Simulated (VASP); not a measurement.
# ZrB (Fm-3m) in VASP: notebook

Runs on ZrB. Level: PBE. Tasks: relaxation of cell and atoms.

All numbers are computed with VASP 6.6.1; they aren't measurements. Logs are shortened: lines on timing, memory, paths and dates and some standing lists are left out, and cuts for length are marked.

### 1 The cell of the first run

It takes space group Fm-3m (No. 225, cubic). Conventional cell: a = 4.910 Å, b = 4.910 Å, c = 4.910 Å, α = 90.00°, β = 90.00°, γ = 90.00°. Zr (site symmetry m-3m) has 6 B at 2.46 Å within 3.2 Å. Within 3.2 Å of B (site symmetry m-3m) lie 6 Zr at 2.46 Å.

### 2 Relaxation of cell and atoms, PBE

INCAR

```
PREC     = Accurate       # precision mode
ENCUT    = 500            # plane-wave cutoff, eV
EDIFF    = 1E-7           # SCF threshold, eV
ISMEAR   = -1             # smearing method
SIGMA    = 0.1            # smearing width, eV
LREAL    = F              # projectors in reciprocal space
LASPH    = T              # aspherical terms in the spheres
NELM     = 120            # most SCF steps
ALGO     = Normal         # electronic algorithm
ISIF     = 3              # what is computed and relaxed
LWAVE    = F              # write WAVECAR
LCHARG   = F              # write CHGCAR
GGA      = PE             # functional
IBRION   = 2              # ionic algorithm
NSW      = 60             # ionic steps
EDIFFG   = -0.03          # ionic threshold
GGA_COMPAT= F            
NELMIN   = 4
```

KPOINTS

```
regular mesh
0
Gamma
  9 9 9
```

POSCAR

```
ZrB
1.0
    0.0000000000      2.4550000000      2.4550000000
    2.4550000000      0.0000000000      2.4550000000
    2.4550000000      2.4550000000      0.0000000000
Zr B
1 1
Direct
    0.0000000000      0.0000000000      0.0000000000
    0.5000000000      0.5000000000      0.5000000000
```

Potentials or basis: VASP PAW PBE potentials, release 64 (Zr_sv, B).

On the command line:

```sh
cat potpaw_PBE.64/Zr_sv/POTCAR potpaw_PBE.64/B/POTCAR > POTCAR
mpirun -np 1 vasp_std > vasp.out
```

OUTCAR:

```text
PREC = Accurate
   ENCUT = 500
   EDIFF = 1E-7
   ISMEAR = -1
   LREAL = F
   LASPH = T
   NELM = 120
   ISIF = 3
   GGA = PE
   IBRION = 2
   NSW = 60
   EDIFFG = -0.03
   NELMIN = 4

 ion  position               nearest neighbor table
   1  0.000  0.000  0.000-   2 2.46   2 2.46   2 2.46   2 2.46   2 2.46   2 2.46
   2  0.500  0.500  0.500-   1 2.46   1 2.46   1 2.46   1 2.46   1 2.46   1 2.46

  LATTYP: Found a face centered cubic cell.
 ALAT       =     4.9100000000

  Lattice vectors:

 A1 = (   0.0000000000,   2.4550000000,   2.4550000000)
 A2 = (   2.4550000000,   0.0000000000,   2.4550000000)
 A3 = (   2.4550000000,   2.4550000000,   0.0000000000)

Analysis of symmetry for initial positions (statically):
=====================================================================
 Subroutine PRICEL returns:
 Original cell was already a primitive cell.

 Routine SETGRP: Setting up the symmetry group for a
 face centered cubic supercell.

 Subroutine GETGRP returns: Found 48 space group operations
 (whereof 48 operations were pure point group operations)
 out of a pool of 48 trial point group operations.

The static configuration has the point symmetry O_h .

Analysis of symmetry for dynamics (positions and initial velocities):
=====================================================================
 Subroutine PRICEL returns:
 Original cell was already a primitive cell.

 Routine SETGRP: Setting up the symmetry group for a
 face centered cubic supercell.

 Subroutine GETGRP returns: Found 48 space group operations
 (whereof 48 operations were pure point group operations)
 out of a pool of 48 trial point group operations.

The dynamic configuration has the point symmetry O_h .

 Subroutine INISYM returns: Found 48 space group operations
 (whereof 48 operations are pure point group operations),
 and found     1 'primitive' translations

----------------------------------------------------------------------------------------

                                     Primitive cell

  volume of cell :      29.5927

  direct lattice vectors                    reciprocal lattice vectors
     0.000000000  2.455000000  2.455000000    -0.203665988  0.203665988  0.203665988
     2.455000000  0.000000000  2.455000000     0.203665988 -0.203665988  0.203665988
     2.455000000  2.455000000  0.000000000     0.203665988  0.203665988 -0.203665988

  length of vectors
     3.471894296  3.471894296  3.471894296     0.352759839  0.352759839  0.352759839

  position of ions in fractional coordinates (direct lattice)
     0.000000000  0.000000000  0.000000000
     0.500000000  0.500000000  0.500000000

  ion indices of the primitive-cell ions
   primitive index   ion index
                 1           1
                 2           2

----------------------------------------------------------------------------------------

 KPOINTS: regular mesh

Automatic generation of k-mesh.
 Grid dimensions read from file:
 generate k-points for:    9    9    9

 Generating k-lattice:

  Cartesian coordinates                     Fractional coordinates (reciprocal lattice)
    -0.022629554  0.022629554  0.022629554     0.111111111  0.000000000  0.000000000
     0.022629554 -0.022629554  0.022629554     0.000000000  0.111111111  0.000000000
     0.022629554  0.022629554 -0.022629554     0.000000000  0.000000000  0.111111111

  Length of vectors
     0.039195538  0.039195538  0.039195538

  Shift w.r.t. Gamma in fractional coordinates (k-lattice)
     0.000000000  0.000000000  0.000000000

 Subroutine IBZKPT returns following result:
 ===========================================

 Found     35 irreducible k-points:

 Following reciprocal coordinates:
            Coordinates               Weight
  0.000000  0.000000  0.000000      1.000000
  0.111111  0.000000  0.000000      8.000000
  0.222222  0.000000  0.000000      8.000000
  0.333333  0.000000  0.000000      8.000000
  0.444444  0.000000  0.000000      8.000000
  0.111111  0.111111  0.000000      6.000000
[... 16 lines left out ...]
 -0.333333  0.333333  0.000000     12.000000
  0.444444  0.444444  0.000000      6.000000
 [... further k-points ...]
   k-points           NKPTS =     35   k-points in BZ     NKDIM =     35   number of bands    NBANDS=     11
   number of dos      NEDOS =    301   number of ions     NIONS =      2
   total plane-waves  NPLWV =  21952
   dimension x,y,z NGX =    28 NGY =   28 NGZ =   28
   dimension x,y,z NGXF=    56 NGYF=   56 NGZF=   56
   ions per type =               1   1
   NGX,Y,Z   is equivalent  to a cutoff of  13.41, 13.41, 13.41 a.u.
   NGXF,Y,Z  is equivalent  to a cutoff of  26.81, 26.81, 26.81 a.u.
 SYSTEM =  unknown system
   PREC   = accura    normal or accurate (medium, high low for compatibility)
   ISTART =      0    job   : 0-new  1-cont  2-samecut
   ICHARG =      2    charge: 1-file 2-atom 10-const
   ISPIN  =      1    spin polarized calculation?
   LNONCOLLINEAR =      F non collinear calculations
   LSORBIT =      F    spin-orbit coupling
   LASPH  =      T    aspherical Exc in radial PAW
   ENCUT  =  500.0 eV  36.75 Ry    6.06 a.u.   6.33  6.33  6.33*2*pi/ulx,y,z
   NELM   =    120;   NELMIN=  4; NELMDL= -5     # of ELM steps
   EDIFF  = 0.1E-06   stopping-criterion for ELM
   LREAL  =      F    real-space projection
   EDIFFG = -.3E-01   stopping-criterion for IOM
   NSW    =     60    number of steps for IOM
   IBRION =      2    ionic relax: 0-MD 1-quasi-New 2-CG
   NFREE  =      1    steps in history (QN), initial steepest desc. (CG)
   ISIF   =      3    stress and relaxation
   ISYM   =      2    0-nonsym 1-usesym 2-fastsym
   POTIM  = 0.5000    time-step for ionic-motion
   TEBEG  =    0.0;   TEEND  =   0.0 temperature during run
   PSTRESS=    0.0 pullay stress
   NELECT =      15.0000    total number of electrons
   NUPDOWN=      -1.0000    fix difference up-down
   EMIN   =  10.00;   EMAX   =-10.00  energy-range for DOS
   EFERMI =   0.00;   METHOD = LEGACY
   ISMEAR =    -1;   SIGMA  =   0.10  broadening in eV -4-tet -1-fermi 0-gaus
   EFERMI_NEDOS =   21; number of points for ismear=-14 and -15
   IALGO  =     38    algorithm
   IMIX   =      4    mixing-type and parameters
     AMIX     =   0.40;   BMIX     =  1.00
     AMIX_MAG =   1.60;   BMIX_MAG =  1.00
  volume/ion in A,a.u.               =      14.80        99.85
  Fermi-wavevector in a.u.,A,eV,Ry     =   1.305300  2.466660 23.181725  1.703809
  Thomas-Fermi vector in A             =   2.436179
   LORBIT       =      0    0 simple, 1 ext, 2 COOP (PROOUT), +10 PAW based schemes
   GGA     = PE    functional components
   LHFCALC =     F    Hartree Fock is set to
   AEXX    =    0.0000 exact exchange contribution
   IVDW    =     0    specifies the selected vdW correction
   LEPSILON=     F    determine dielectric tensor
   LRPA    =     F    only Hartree local field effects (RPA)
 conjugate gradient relaxation of ions
 non-spin polarized calculation
  energy-cutoff  :      500.00
  volume of cell :       29.59
 maximum number of plane-waves:       766
 NGX is ok and might be reduce to    28
   NGX = 13   NGY = 13   NGZ = 13

--------------------------------------- Ionic step        1  -------------------------------------------

 number of electron      15.0000000 magnetization

 Free energy of the ion-electron system (eV)
  ---------------------------------------------------
  ext. energy  EPLUGINS =         0.00000000
  ---------------------------------------------------
  free energy    TOTEN  =       -16.02457532 eV

  energy without entropy =      -15.98660221  energy(sigma->0) =      -16.00558877

------------------------ aborting loop because EDIFF is reached ----------------------------------------

  FORCE on cell =-STRESS in cart. coord.  units (eV):
  Direction    XX          YY          ZZ          XY          YZ          ZX
  --------------------------------------------------------------------------------------
  -------------------------------------------------------------------------------------
  Total       -0.0701016     -0.0701016     -0.0701016     -0.0000000      0.0000000      0.0000000
  in kB       -3.7953677     -3.7953677     -3.7953677     -0.0000000      0.0000000      0.0000000
  external PRESSURE =      -3.7953677 kB  Pullay stress =       0.0000000 kB
[... 57 lines left out ...]
  energy  without entropy=      -15.9867923080  energy(sigma->0) =      -16.00567473

--------------------------------------- Ionic step        3  -------------------------------------------

 number of electron      15.0000000 magnetization

 Free energy of the ion-electron system (eV)
  ---------------------------------------------------
  ext. energy  EPLUGINS =         0.00000000
  ---------------------------------------------------
  free energy    TOTEN  =       -16.02466113 eV

  energy without entropy =      -15.98678845  energy(sigma->0) =      -16.00572479

 E-fermi :   7.4489     XC(G=0): -11.4700

 val. band max:        7.3786091502   @ k =   0.3333   0.1111   0.0000
 cond. band min:       7.5036734410   @ k =   0.4444   0.2222   0.0000
 fundamental gap:      0.1250642908
 Fermi energy:         7.4489015955

 k-point     1 :       0.0000    0.0000    0.0000
  band No.  band energies     occupation
      1     -40.0498      2.00000
      2     -17.8758      2.00000
      3     -17.8758      2.00000
      4     -17.8758      2.00000
      5      -0.5965      2.00000
      6       9.1836      0.00000
      7       9.1836      0.00000
      8       9.1836      0.00000
      9      10.5739      0.00000
     10      10.5739      0.00000
     11      10.8613      0.00000
[... 309 lines left out ...]
 k-point    24 :       0.4444    0.4444    0.0000
  band No.  band energies     occupation
      1     -39.9755      2.00000
      2     -18.3452      2.00000
      3     -18.0587      2.00000
      4     -18.0587      2.00000
      5       1.3593      2.00000
      6       6.4611      1.99990
      7       6.7269      1.99854
      8       9.3956      0.00000
      9       9.3956      0.00000
     10      11.9314      0.00000
     11      13.2410      0.00000

 [... further k-points ...]

------------------------ aborting loop because EDIFF is reached ----------------------------------------

  FORCE on cell =-STRESS in cart. coord.  units (eV):
  Direction    XX          YY          ZZ          XY          YZ          ZX
  --------------------------------------------------------------------------------------
  -------------------------------------------------------------------------------------
  Total        0.0010261      0.0010261      0.0010261      0.0000000     -0.0000000     -0.0000000
  in kB        0.0556911      0.0556911      0.0556911      0.0000000     -0.0000000     -0.0000000
  external PRESSURE =       0.0556911 kB  Pullay stress =       0.0000000 kB
[... 17 lines left out ...]
  FREE ENERGIE OF THE ION-ELECTRON SYSTEM (eV)
  ---------------------------------------------------
  free  energy   TOTEN  =       -16.0246611313 eV

  energy  without entropy=      -15.9867884452  energy(sigma->0) =      -16.00572479

 reached required accuracy - stopping structural energy minimisation
```

It took 38 s on 1 thread of Intel Xeon (Emerald Rapids), shared host; peak memory 0.16 GiB.

Results:

```yaml
Free_energy: -16.0247 eV
Relaxed_volume: 14.76 Å³/atom
Relaxed_cell: a = 3.469 Å, b = 3.469 Å, c = 3.469 Å, α = 60.00°, β = 60.00°, γ = 60.00°
Space_group_after_relaxing_to_0.1_Å: Fm-3m (No. 225)
Energy_gained_by_relaxing: 0.0 meV/atom
Ionic_steps: 3
Pressure_after_relaxing: 0.0 GPa
Band_gap_on_the_k_mesh: zero (an odd number of electrons rules out a gap without spin polarisation)
```

Final structure:
```cif
data_structure
_symmetry_space_group_name_H-M 'P 1'
_symmetry_Int_Tables_number 1
_cell_length_a 3.4691
_cell_length_b 3.4691
_cell_length_c 3.4691
_cell_angle_alpha 60.000
_cell_angle_beta 60.000
_cell_angle_gamma 60.000
_cell_volume 29.52
loop_
_atom_site_label
_atom_site_type_symbol
_atom_site_fract_x
_atom_site_fract_y
_atom_site_fract_z
_atom_site_occupancy
Zr1 Zr 0.00000 0.00000 0.00000 1
B1 B 0.50000 0.50000 0.50000 1
```

Caveat: an odd number of electrons without spin polarisation forces a metal; a magnetic or distorted state may lie lower.

### 3 Relaxation of cell and atoms, PBE

This run uses another cell than the first one, of 14.75 Å³/atom.

INCAR

```
SYSTEM = ZrB
ALGO = Normal
EDIFF = 1E-7
EDIFFG = -0.03
ENCUT = 500
GGA = PE
GGA_COMPAT = .False.
IBRION = 2
ISIF = 3
ISMEAR = -1
LASPH = .True.
LCHARG = .False.
LREAL = .False.
LWAVE = .False.
NELM = 120
NELMIN = 4
NSW = 60
PREC = Accurate
SIGMA = 0.1
```

KPOINTS

```
k-points
0
Gamma
  9 9 9
  0 0 0
```

POSCAR

```
ZrB
1.0
    0.0000000000      2.4524304437      2.4524304437
    2.4524304437      0.0000000000      2.4524304437
    2.4524304437      2.4524304437      0.0000000000
Zr B
1 1
Direct
    0.0000000000      0.0000000000      0.0000000000
    0.5000000000      0.5000000000      0.5000000000
```

Potentials or basis: VASP PAW PBE potentials, release 64 (Zr_sv, B).

On the command line:

```sh
cat potpaw_PBE.64/Zr_sv/POTCAR potpaw_PBE.64/B/POTCAR > POTCAR
mpirun -np 1 vasp_std > vasp.out
```

Run time: 19 s. Hardware: 1 thread of Intel Xeon 8481C, shared host; peak memory 0.16 GiB.

It converged, with:

| Quantity | Value |
| --- | --- |
| Free energy | -16.0246 eV |
| Pressure after relaxing | 0.1 GPa |
| Band gap on the k mesh | zero (an odd number of electrons rules out a gap without spin polarisation) |

Final structure:
```yaml
crystal:
  lattice:
    - [0.00000, 2.45243, 2.45243]
    - [2.45243, 0.00000, 2.45243]
    - [2.45243, 2.45243, 0.00000]
  atoms:
    - { symbol: Zr, position: [0.00000, 0.00000, 0.00000] }
    - { symbol: B, position: [0.50000, 0.50000, 0.50000] }
```

Levels at points of the mesh, in eV from the Fermi level:
| k point | band 6 | band 7 | band 8 | band 9 | band 10 | band 11 |
| --- | --- | --- | --- | --- | --- | --- |
| (0.00, 0.00, 0.00) | 1.74 | 1.74 | 1.74 | 3.13 | 3.41 | 3.41 |

Caveat: the relaxation stopped at its first step, so nothing moved; an odd number of electrons without spin polarisation forces a metal; a magnetic or distorted state may lie lower.

The gap in the log of VASP goes by the Fermi energy; the results here count the filled bands.